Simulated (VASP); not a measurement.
# Sb (Pm-3m) in VASP: further runs

Sb is run at these levels: PBEsol; tasks: relaxation of cell and atoms, single point.

Everything below comes from runs of VASP 6.6.1. Logs are shortened: lines on timing, memory, paths and dates and some standing lists are left out, and cuts for length are marked.

### Step 1. The cell of the first run

The structure is cubic, space group Pm-3m (No. 221). The conventional cell has a = 3.210 Å, b = 3.210 Å, c = 3.210 Å, α = 90.00°, β = 90.00°, γ = 90.00°. Sb (site symmetry m-3m) has 6 Sb at 3.21 Å within 4.2 Å.

This isn't the form of Sb at room conditions, which is rhombohedral.

### Step 2. Relaxation of cell and atoms, PBEsol

Contents of INCAR:

```
SYSTEM = Sb
ALGO = Normal
EDIFF = 1E-7
EDIFFG = -0.01
ENCUT = 500
GGA = PS
GGA_COMPAT = .False.
IBRION = 2
ISIF = 3
ISMEAR = 0
LASPH = .True.
LCHARG = .False.
LREAL = .False.
LWAVE = .False.
NELM = 120
NELMIN = 4
NSW = 80
PREC = Accurate
SIGMA = 0.1
```

Contents of KPOINTS:

```
k-points
0
Gamma
  14 14 14
  0 0 0
```

Contents of POSCAR:

```
Sb
1.0
    3.2100000000      0.0000000000      0.0000000000
    0.0000000000      3.2100000000      0.0000000000
    0.0000000000      0.0000000000      3.2100000000
Sb
1
Direct
    0.0000000000      0.0000000000      0.0000000000
```

Potentials or basis: VASP PAW PBE potentials, release 64 (Sb).

Started as:

```sh
cat potpaw_PBE.64/Sb/POTCAR > POTCAR
mpirun -np 1 vasp_std > vasp.out
```

OUTCAR:

```text
SYSTEM = Sb
   EDIFF = 1E-7
   EDIFFG = -0.01
   ENCUT = 500
   GGA = PS
   IBRION = 2
   ISIF = 3
   ISMEAR = 0
   LASPH = .True.
   LREAL = .False.
   NELM = 120
   NELMIN = 4
   NSW = 80
   PREC = Accurate

 ion  position               nearest neighbor table
   1  0.000  0.000  0.000-

  LATTYP: Found a simple cubic cell.
 ALAT       =     3.2100000000

  Lattice vectors:

 A1 = (   3.2100000000,   0.0000000000,   0.0000000000)
 A2 = (   0.0000000000,   3.2100000000,   0.0000000000)
 A3 = (   0.0000000000,   0.0000000000,   3.2100000000)

Analysis of symmetry for initial positions (statically):
=====================================================================
 Subroutine PRICEL returns:
 Original cell was already a primitive cell.

 Routine SETGRP: Setting up the symmetry group for a
 simple cubic supercell.

 Subroutine GETGRP returns: Found 48 space group operations
 (whereof 48 operations were pure point group operations)
 out of a pool of 48 trial point group operations.

The static configuration has the point symmetry O_h .

Analysis of symmetry for dynamics (positions and initial velocities):
=====================================================================
 Subroutine PRICEL returns:
 Original cell was already a primitive cell.

 Routine SETGRP: Setting up the symmetry group for a
 simple cubic supercell.

 Subroutine GETGRP returns: Found 48 space group operations
 (whereof 48 operations were pure point group operations)
 out of a pool of 48 trial point group operations.

The dynamic configuration has the point symmetry O_h .

 Subroutine INISYM returns: Found 48 space group operations
 (whereof 48 operations are pure point group operations),
 and found     1 'primitive' translations

----------------------------------------------------------------------------------------

                                     Primitive cell

  volume of cell :      33.0762

  direct lattice vectors                    reciprocal lattice vectors
     3.210000000  0.000000000  0.000000000     0.311526480  0.000000000  0.000000000
     0.000000000  3.210000000  0.000000000     0.000000000  0.311526480  0.000000000
     0.000000000  0.000000000  3.210000000     0.000000000  0.000000000  0.311526480

  length of vectors
     3.210000000  3.210000000  3.210000000     0.311526480  0.311526480  0.311526480

  position of ions in fractional coordinates (direct lattice)
     0.000000000  0.000000000  0.000000000

  ion indices of the primitive-cell ions
   primitive index   ion index
                 1           1

----------------------------------------------------------------------------------------

 KPOINTS: k-points

Automatic generation of k-mesh.
 Grid dimensions read from file:
 generate k-points for:   14   14   14

 Generating k-lattice:

  Cartesian coordinates                     Fractional coordinates (reciprocal lattice)
     0.022251891  0.000000000  0.000000000     0.071428571  0.000000000  0.000000000
     0.000000000  0.022251891  0.000000000     0.000000000  0.071428571  0.000000000
     0.000000000  0.000000000  0.022251891     0.000000000  0.000000000  0.071428571

  Length of vectors
     0.022251891  0.022251891  0.022251891

  Shift w.r.t. Gamma in fractional coordinates (k-lattice)
     0.000000000  0.000000000  0.000000000

 Subroutine IBZKPT returns following result:
 ===========================================

 Found    120 irreducible k-points:

 Following reciprocal coordinates:
            Coordinates               Weight
  0.000000  0.000000  0.000000      1.000000
  0.071429  0.000000  0.000000      6.000000
  0.142857  0.000000  0.000000      6.000000
  0.214286  0.000000  0.000000      6.000000
  0.285714  0.000000  0.000000      6.000000
  0.357143  0.000000  0.000000      6.000000
[... 16 lines left out ...]
  0.285714  0.214286  0.000000     24.000000
  0.357143  0.214286  0.000000     24.000000
 [... further k-points ...]
   k-points           NKPTS =    120   k-points in BZ     NKDIM =    120   number of bands    NBANDS=      6
   number of dos      NEDOS =    301   number of ions     NIONS =      1
   total plane-waves  NPLWV =  13824
   dimension x,y,z NGX =    24 NGY =   24 NGZ =   24
   dimension x,y,z NGXF=    48 NGYF=   48 NGZF=   48
   ions per type =               1
   NGX,Y,Z   is equivalent  to a cutoff of  12.43, 12.43, 12.43 a.u.
   NGXF,Y,Z  is equivalent  to a cutoff of  24.86, 24.86, 24.86 a.u.
 SYSTEM =  Sb
   PREC   = accura    normal or accurate (medium, high low for compatibility)
   ISTART =      0    job   : 0-new  1-cont  2-samecut
   ICHARG =      2    charge: 1-file 2-atom 10-const
   ISPIN  =      1    spin polarized calculation?
   LNONCOLLINEAR =      F non collinear calculations
   LSORBIT =      F    spin-orbit coupling
   LASPH  =      T    aspherical Exc in radial PAW
   ENCUT  =  500.0 eV  36.75 Ry    6.06 a.u.   5.85  5.85  5.85*2*pi/ulx,y,z
   NELM   =    120;   NELMIN=  4; NELMDL= -5     # of ELM steps
   EDIFF  = 0.1E-06   stopping-criterion for ELM
   LREAL  =      F    real-space projection
   EDIFFG = -.1E-01   stopping-criterion for IOM
   NSW    =     80    number of steps for IOM
   IBRION =      2    ionic relax: 0-MD 1-quasi-New 2-CG
   NFREE  =      1    steps in history (QN), initial steepest desc. (CG)
   ISIF   =      3    stress and relaxation
   ISYM   =      2    0-nonsym 1-usesym 2-fastsym
   POTIM  = 0.5000    time-step for ionic-motion
   TEBEG  =    0.0;   TEEND  =   0.0 temperature during run
   PSTRESS=    0.0 pullay stress
   NELECT =       5.0000    total number of electrons
   NUPDOWN=      -1.0000    fix difference up-down
   EMIN   =  10.00;   EMAX   =-10.00  energy-range for DOS
   EFERMI =   0.00;   METHOD = LEGACY
   ISMEAR =     0;   SIGMA  =   0.10  broadening in eV -4-tet -1-fermi 0-gaus
   EFERMI_NEDOS =   21; number of points for ismear=-14 and -15
   IALGO  =     38    algorithm
   IMIX   =      4    mixing-type and parameters
     AMIX     =   0.40;   BMIX     =  1.00
     AMIX_MAG =   1.60;   BMIX_MAG =  1.00
  volume/ion in A,a.u.               =      33.08       223.21
  Fermi-wavevector in a.u.,A,eV,Ry     =   0.872087  1.648005 10.347716  0.760536
  Thomas-Fermi vector in A             =   1.991287
   LORBIT       =      0    0 simple, 1 ext, 2 COOP (PROOUT), +10 PAW based schemes
   GGA     = PS    functional components
   LHFCALC =     F    Hartree Fock is set to
   AEXX    =    0.0000 exact exchange contribution
   IVDW    =     0    specifies the selected vdW correction
   LEPSILON=     F    determine dielectric tensor
   LRPA    =     F    only Hartree local field effects (RPA)
 conjugate gradient relaxation of ions
 non-spin polarized calculation
 Gauss-broadening in eV      SIGMA  =   0.10
  energy-cutoff  :      500.00
  volume of cell :       33.08
 maximum number of plane-waves:       861
 NGX is ok and might be reduce to    24

--------------------------------------- Ionic step        1  -------------------------------------------

 number of electron       5.0000000 magnetization

 Free energy of the ion-electron system (eV)
  ---------------------------------------------------
  ext. energy  EPLUGINS =         0.00000000
  ---------------------------------------------------
  free energy    TOTEN  =        -4.43998044 eV

  energy without entropy =       -4.43699037  energy(sigma->0) =       -4.43848541

------------------------ aborting loop because EDIFF is reached ----------------------------------------

  FORCE on cell =-STRESS in cart. coord.  units (eV):
  Direction    XX          YY          ZZ          XY          YZ          ZX
  --------------------------------------------------------------------------------------
  -------------------------------------------------------------------------------------
  Total       -1.3170330     -1.3170330     -1.3170330     -0.0000000      0.0000000      0.0000000
  in kB      -63.7958068    -63.7958068    -63.7958068     -0.0000000      0.0000000      0.0000000
  external PRESSURE =     -63.7958068 kB  Pullay stress =       0.0000000 kB
[... 20 lines left out ...]
  energy  without entropy=       -4.4369903686  energy(sigma->0) =       -4.43848541

--------------------------------------- Ionic step        2  -------------------------------------------

 number of electron       5.0000001 magnetization

 E-fermi :   8.1805     XC(G=0): -10.1525

 val. band max:        8.1526679099   @ k =   0.4286   0.3571   0.3571
 cond. band min:       8.2055437442   @ k =   0.2857   0.2143   0.0714
 fundamental gap:      0.0528758343
 Fermi energy:         8.1805154017

 k-point     1 :       0.0000    0.0000    0.0000
  band No.  band energies     occupation
      1      -4.9460      2.00000
      2      11.7144      0.00000
      3      11.7144      0.00000
      4      11.7144      0.00000
      5      15.2692      0.00000
      6      15.2692      0.00000

 k-point     2 :       0.0714    0.0000    0.0000
  band No.  band energies     occupation
      1      -4.8645      2.00000
      2      10.6570      0.00000
      3      11.7973      0.00000
      4      11.7973      0.00000
      5      15.3306      0.00000
      6      15.9319      0.00000
[... 230 lines left out ...]
  energy  without entropy=       -4.5153949894  energy(sigma->0) =       -4.51712719

--------------------------------------- Ionic step        3  -------------------------------------------

 number of electron       4.9999999 magnetization

 Free energy of the ion-electron system (eV)
  ---------------------------------------------------
  ext. energy  EPLUGINS =         0.00000000
  ---------------------------------------------------
  free energy    TOTEN  =        -4.53741734 eV

  energy without entropy =       -4.53363350  energy(sigma->0) =       -4.53552542

 E-fermi :   7.4001     XC(G=0):  -9.9083

 val. band max:        7.3908168118   @ k =   0.2857   0.2143   0.0000
 cond. band min:       7.4443137995   @ k =   0.5000   0.2857   0.2143
 fundamental gap:      0.0534969877
 Fermi energy:         7.4000810328

 k-point     1 :       0.0000    0.0000    0.0000
  band No.  band energies     occupation
      1      -5.2317      2.00000
      2      10.8122      0.00000
      3      10.8122      0.00000
      4      10.8122      0.00000
      5      14.4461      0.00000
      6      14.4461      0.00000

 k-point     2 :       0.0714    0.0000    0.0000
  band No.  band energies     occupation
      1      -5.1548      2.00000
      2       9.8225      0.00000
      3      10.8891      0.00000
      4      10.8891      0.00000
      5      14.5061      0.00000
      6      15.0414      0.00000
[... 226 lines left out ...]
  FREE ENERGIE OF THE ION-ELECTRON SYSTEM (eV)
  ---------------------------------------------------
  free  energy   TOTEN  =        -4.5374173412 eV

  energy  without entropy=       -4.5336334950  energy(sigma->0) =       -4.53552542

 reached required accuracy - stopping structural energy minimisation
```

Run time: 27 s. Hardware: 1 thread of Intel Xeon 8481C, shared host; peak memory 0.16 GiB.

What came out:

| Property | Result |
| --- | --- |
| Free energy | -4.5374 eV |
| Relaxed volume | 28.75 Å³/atom |
| Relaxed cell | a = 3.064 Å, b = 3.064 Å, c = 3.064 Å, α = 90.00°, β = 90.00°, γ = 90.00° |
| Space group after relaxing (to 0.1 Å) | Pm-3m (No. 221) |
| Energy gained by relaxing | 97.4 meV/atom |
| Ionic steps | 3 |
| Pressure after relaxing | 0.0 GPa |
| Band gap on the k mesh | zero (an odd number of electrons rules out a gap without spin polarisation) |

Step by step:
| step | energy change (eV) | largest force (eV/Å) | pressure (GPa) | volume (Å³) |
| --- | --- | --- | --- | --- |
| 1 | 0.0000 | 0.0000 | -6.38 | 33.08 |
| 2 | -0.0789 | 0.0000 | 3.95 | 27.16 |
| 3 | -0.0974 | 0.0000 | -0.01 | 28.75 |

Final structure:
```cif
data_structure
_symmetry_space_group_name_H-M 'P 1'
_symmetry_Int_Tables_number 1
_cell_length_a 3.0636
_cell_length_b 3.0636
_cell_length_c 3.0636
_cell_angle_alpha 90.000
_cell_angle_beta 90.000
_cell_angle_gamma 90.000
_cell_volume 28.75
loop_
_atom_site_label
_atom_site_type_symbol
_atom_site_fract_x
_atom_site_fract_y
_atom_site_fract_z
_atom_site_occupancy
Sb1 Sb 0.00000 0.00000 0.00000 1
```

Levels at points of the mesh, in eV from the Fermi level:
```csv
k point,band 1,band 2,band 3,band 4,band 5,band 6
"(0.00, 0.00, 0.00)",-12.63,3.41,3.41,3.41,7.05,7.05
"(0.50, 0.00, 0.00)",-10.07,-5.80,5.55,5.55,9.23,10.68
"(0.50, 0.50, 0.00)",-7.34,-3.65,-3.65,2.04,7.74,13.26
"(0.50, 0.50, 0.50)",-4.27,-1.62,-1.62,-1.62,4.82,4.82
```

Caveat: the PAW data sets were made with another functional, which shifts forces and pressure a little; spin-orbit coupling is left out, which moves the levels of the heavy elements; an odd number of electrons without spin polarisation forces a metal; a magnetic or distorted state may lie lower.

(Part 1 of 2 ends here.)

The gap in the log of VASP goes by the Fermi energy; the results here count the filled bands.